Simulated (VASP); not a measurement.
# Ba2SrRe (P-6m2) in VASP: single point with PBE

Aim: the single point of Ba2SrRe with PBE.

Program: VASP 6.6.1. These are calculated values, not measurements. Logs are shortened: lines on timing, memory, paths and dates and some standing lists are left out, and cuts for length are marked.

## Step 1: The cell of the first run

The structure is hexagonal, space group P-6m2 (No. 187). Conventional cell: a = 4.017 Å, b = 4.017 Å, c = 12.000 Å, α = 90.00°, β = 90.00°, γ = 120.00°. Ba (site symmetry 3m) has 3 Re at 3.15 Å and 7 Ba at 4.02 to 4.26 Å within 4.3 Å. Sr (site symmetry -6m2) has 6 Sr at 4.02 Å and 6 Ba at 4.51 Å within 5.3 Å. Within 4.1 Å of Re (site symmetry -6m2) lie 6 Ba at 3.15 Å and 6 Re at 4.02 Å.

The cell was generated, and may not be a known phase.

## Step 2: Single point, PBE, collinear spin

Contents of INCAR:

```
SYSTEM = Ba2SrRe
PREC     = Accurate       ! precision mode
ENCUT    = 560            ! plane-wave cutoff, eV
EDIFF    = 1E-6           ! SCF threshold, eV
ISMEAR   = 0              ! smearing method
SIGMA    = 0.1            ! smearing width, eV
LREAL    = .FALSE.        ! projectors in reciprocal space
LASPH    = .TRUE.         ! aspherical terms in the spheres
NELM     = 200            ! most SCF steps
ALGO     = Normal         ! electronic algorithm
ISIF     = 2              ! what is computed and relaxed
LWAVE    = .FALSE.        ! write WAVECAR
LCHARG   = .TRUE.         ! write CHGCAR
ISPIN    = 2              ! spin polarisation
MAGMOM   = 0 0 0 1        ! initial moments
LORBIT   = 11             ! projections on sites
LMAXMIX  = 4              ! l up to which the mixer works
GGA      = PE             ! functional
LELF     = .TRUE.         ! ELF
LVHAR    = .TRUE.       
NBANDS   = 34             ! bands
GGA_COMPAT= .FALSE.
```

Contents of KPOINTS:

```
Automatic mesh
0
G
  6 6 2
  0 0 0
```

Contents of POSCAR:

```
Ba2SrRe
1.0
    4.0174509325      0.0000000000      0.0000000000
   -2.0087254663      3.4792145660      0.0000000000
    0.0000000000      0.0000000000     12.0001137137
Ba Sr Re
2 1 1
Direct
    0.3333333333      0.6666666667      0.3225258172
    0.3333333333      0.6666666667      0.6774741828
    0.0000000000      0.0000000000      0.0000000000
    0.0000000000      0.0000000000      0.5000000000
```

Potentials or basis: VASP PAW PBE potentials, release 64 (Ba_sv, Sr_sv, Re_sv_GW).

Command:

```bash
> cat potpaw_PBE.64/Ba_sv/POTCAR potpaw_PBE.64/Sr_sv/POTCAR potpaw_PBE.64/Re_sv_GW/POTCAR > POTCAR
> mpirun -np 1 vasp_std > vasp.out
```

OUTCAR:

```text
SYSTEM = Ba2SrRe
   PREC = Accurate
   ENCUT = 560
   EDIFF = 1E-6
   ISMEAR = 0
   LREAL = .FALSE.
   LASPH = .TRUE.
   NELM = 200
   ISIF = 2
   ISPIN = 2
   LORBIT = 11
   GGA = PE

 ion  position               nearest neighbor table
   1  0.333  0.667  0.323-   4 3.15   4 3.15   4 3.15   2 4.26   3 4.51   3 4.51   3 4.51
   2  0.333  0.667  0.677-   4 3.15   4 3.15   4 3.15   1 4.26   3 4.51   3 4.51   3 4.51
   3  0.000  0.000  0.000-   1 4.51   2 4.51   1 4.51   2 4.51   1 4.51   2 4.51
   4  0.000  0.000  0.500-   1 3.15   2 3.15   1 3.15   2 3.15   1 3.15   2 3.15

  LATTYP: Found a hexagonal cell.
 ALAT       =     4.0174509325
 C/A-ratio  =     2.9869969579

  Lattice vectors:

 A1 = (   4.0174509325,   0.0000000000,   0.0000000000)
 A2 = (  -2.0087254663,   3.4792145660,   0.0000000000)
 A3 = (   0.0000000000,   0.0000000000,  12.0001137137)

Analysis of symmetry for initial positions (statically):
=====================================================================
 Subroutine PRICEL returns:
 Original cell was already a primitive cell.

 Routine SETGRP: Setting up the symmetry group for a
 hexagonal supercell.

 Subroutine GETGRP returns: Found 12 space group operations
 (whereof 12 operations were pure point group operations)
 out of a pool of 24 trial point group operations.

The static configuration has the point symmetry D_3h.

Analysis of symmetry for dynamics (positions and initial velocities):
=====================================================================
 Subroutine PRICEL returns:
 Original cell was already a primitive cell.

 Routine SETGRP: Setting up the symmetry group for a
 hexagonal supercell.

 Subroutine GETGRP returns: Found 12 space group operations
 (whereof 12 operations were pure point group operations)
 out of a pool of 24 trial point group operations.

The dynamic configuration has the point symmetry D_3h.

Analysis of structural, dynamic, and magnetic symmetry:
=====================================================================
 Subroutine PRICEL returns:
 Original cell was already a primitive cell.

 Routine SETGRP: Setting up the symmetry group for a
 hexagonal supercell.

 Subroutine GETGRP returns: Found 12 space group operations
 (whereof 12 operations were pure point group operations)
 out of a pool of 24 trial point group operations.

[... 118 lines left out ...]
   GGA     = PE    functional components
   LHFCALC =     F    Hartree Fock is set to
   AEXX    =    0.0000 exact exchange contribution
   IVDW    =     0    specifies the selected vdW correction
   LEPSILON=     F    determine dielectric tensor
   LRPA    =     F    only Hartree local field effects (RPA)
 spin polarized calculation
 Gauss-broadening in eV      SIGMA  =   0.10
  energy-cutoff  :      560.00
  volume of cell :      167.73
 maximum number of plane-waves:      5074
 NGX is ok and might be reduce to    32

 number of electron      45.0000001 magnetization       0.3407075

 Free energy of the ion-electron system (eV)
  ---------------------------------------------------
  ext. energy  EPLUGINS =         0.00000000
  ---------------------------------------------------
  free energy    TOTEN  =       -15.31903952 eV

  energy without entropy =      -15.28848035  energy(sigma->0) =      -15.30375994

 E-fermi :   2.7959     XC(G=0):  -8.4840

 val. band max:        2.7915017519   @ k =   0.3333   0.3333   0.5000
 cond. band min:       2.8091016341   @ k =   0.1667  -0.0000   0.5000
 fundamental gap:      0.0175998822
 Fermi energy:         2.7959152773

 spin component 1

 k-point     1 :       0.0000    0.0000    0.0000
  band No.  band energies     occupation
      1     -76.3144      1.00000
      2     -38.2822      1.00000
      3     -38.2822      1.00000
      4     -38.0030      1.00000
      5     -33.8491      1.00000
      6     -24.8680      1.00000
[... 507 lines left out ...]
     33       6.2680      0.00000
     34       7.0041      0.00000
 Fermi energy:         2.7959152773

 spin component 2

 k-point     1 :       0.0000    0.0000    0.0000
  band No.  band energies     occupation
      1     -76.1685      1.00000
      2     -38.0591      1.00000
      3     -38.0591      1.00000
      4     -37.8678      1.00000
      5     -33.8511      1.00000
      6     -24.8696      1.00000
[... 507 lines left out ...]
     33       6.3782      0.00000
     34       7.0225      0.00000

------------------------ aborting loop because EDIFF is reached ----------------------------------------

  FORCE on cell =-STRESS in cart. coord.  units (eV):
  Direction    XX          YY          ZZ          XY          YZ          ZX
  --------------------------------------------------------------------------------------
  -------------------------------------------------------------------------------------
  Total        0.2572518      0.2572518      0.5269053     -0.0000000      0.0000000      0.0000000
  in kB        2.4572642      2.4572642      5.0329892     -0.0000000      0.0000000      0.0000000
  external PRESSURE =       3.3158392 kB  Pullay stress =       0.0000000 kB

 VOLUME and BASIS-vectors are now :
 -----------------------------------------------------------------------------
  energy-cutoff  :      560.00
  volume of cell :      167.73
      direct lattice vectors                 reciprocal lattice vectors
     4.017450933  0.000000000  0.000000000     0.248914054  0.143710596  0.000000000
    -2.008725466  3.479214566  0.000000000     0.000000000  0.287421193  0.000000000
     0.000000000  0.000000000 12.000113714     0.000000000  0.000000000  0.083332544

 POSITION                                       TOTAL-FORCE (eV/Angst)
 -----------------------------------------------------------------------------------
     -0.00000      2.31948      3.87035         0.000000     -0.000000     -0.144055
     -0.00000      2.31948      8.12977         0.000000      0.000000      0.144055
      0.00000      0.00000      0.00000        -0.000000      0.000000      0.000000
      0.00000      0.00000      6.00006        -0.000000      0.000000      0.000000
 -----------------------------------------------------------------------------------
    total drift:                                0.000000     -0.000000     -0.000000

  FREE ENERGIE OF THE ION-ELECTRON SYSTEM (eV)
  ---------------------------------------------------
  free  energy   TOTEN  =       -15.3190395211 eV

  energy  without entropy=      -15.2884803542  energy(sigma->0) =      -15.30375994

 total charge

# of ion       s       p       d       f       tot
--------------------------------------------------
    1        2.061   5.504   0.542   0.000   8.108
    2        2.061   5.504   0.542   0.000   8.108
    3        2.077   5.706   0.140   0.000   7.923
    4        3.745   5.945   4.229   0.005  13.924
--------------------------------------------------
tot          9.944  22.660   5.453   0.005  38.062

 magnetization (x)

# of ion       s       p       d       f       tot
--------------------------------------------------
    1       -0.001   0.003  -0.005   0.000  -0.003
    2       -0.001   0.003  -0.005   0.000  -0.003
    3        0.000  -0.000  -0.004   0.000  -0.003
    4        0.012   0.001   0.293   0.000   0.305
--------------------------------------------------
tot          0.011   0.006   0.279   0.000   0.295
```

OSZICAR:

```text
N       E                     dE             d eps       ncg     rms          rms(c)
DAV:   1     0.413660982151E+03    0.41366E+03   -0.22537E+04  1960   0.125E+03
DAV:   2     0.176653418236E+02   -0.39600E+03   -0.38327E+03  2504   0.296E+02
DAV:   3    -0.159193298189E+02   -0.33585E+02   -0.32566E+02  2594   0.821E+01
[... 19 lines left out ...]
DAV:  23    -0.153190198993E+02   -0.13750E-04   -0.32423E-05  2526   0.179E-02    0.101E-01
DAV:  24    -0.153190258428E+02   -0.59436E-05   -0.10169E-05  2140   0.916E-03    0.395E-02
DAV:  25    -0.153190321258E+02   -0.62830E-05   -0.13588E-05  2120   0.995E-03    0.338E-02
DAV:  26    -0.153190369023E+02   -0.47765E-05   -0.15142E-05  2218   0.912E-03    0.393E-02
DAV:  27    -0.153190388720E+02   -0.19696E-05   -0.18145E-05  2126   0.101E-02    0.280E-02
DAV:  28    -0.153190395211E+02   -0.64916E-06   -0.49624E-06  1658   0.495E-03
   1 F= -.15319040E+02 E0= -.15303760E+02  d E =-.305592E-01  mag=     0.3411
```

stdout:

```text
POSCAR found type information on POSCAR BaSrRe
 POSCAR found :  3 types and       4 ions
 scaLAPACK will be used
 LDA part: xc-table for (Slater+PW92), standard interpolation
 POSCAR, INCAR and KPOINTS ok, starting setup
 FFT: planning ... GRIDC
 FFT: planning ... GRID_SOFT
 FFT: planning ... GRID
 WAVECAR not read
 entering main loop
```

It took 7.1 min on 1 thread of Intel Xeon Platinum 8375C at 2.90GHz (Ice Lake), shared host; peak memory 0.47 GiB.

What came out:

```yaml
Free_energy: -15.3190 eV
Pressure: 0.3 GPa
Largest_force: 0.144 eV/Å
Net_moment: 0.34 μB per cell
Site_moments: Ba -0.00; Sr -0.00; Re +0.30 μB
Valence_electrons_inside_the_program's_atomic_spheres: Ba 8.11; Sr 7.92; Re 13.92
```

Forces on the atoms (eV/Å):
```
Ba   0.000  0.000 -0.144
Ba   0.000  0.000  0.144
Sr   0.000  0.000  0.000
Re   0.000  0.000  0.000
```

Caveat: a moment this small can come from the mesh or the smearing; spin-orbit coupling is left out, which moves the levels of the heavy elements.
